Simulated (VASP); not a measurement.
**SiRu: single point with LDA**

The system is SiRu.

```
Ru Si
1.0
     2.91612    0.00000    0.00000
     0.00000    2.91612    0.00000
     0.00000    0.00000    2.91612
Ru Si
1 1
Direct
  0.00000 0.00000 0.00000
  0.50000 0.50000 0.50000
```

```
Program             : VASP 6.6.1
Task                : single point
Functional          : LDA
Potentials or basis : VASP PAW LDA potentials, release 64 (Ru_pv, Si)
Cutoff              : 500 eV
k mesh              : 7 × 7 × 7
Occupations         : fermi-dirac, width 0.05 eV
Spin                : non-collinear spin, zero start, spin-orbit coupling
Starting moments    : [[0.0, 0.0, 0.0], [0.0, 0.0, 0.0]] μB
```

```
Pressure                                              : -4.4 GPa
Net moment                                            : 0.00 μB per cell
Valence electrons inside the program's atomic spheres : Ru 12.90; Si 1.60
```

Moments on the atoms (μB; x, y, z):
```
Ru  0.00 0.00 0.00
Si  0.00 0.00 0.00
```

Run time: 29 s on 1 thread of Intel Xeon 6975P-C, with other jobs on the host, peak memory 0.18 GiB.
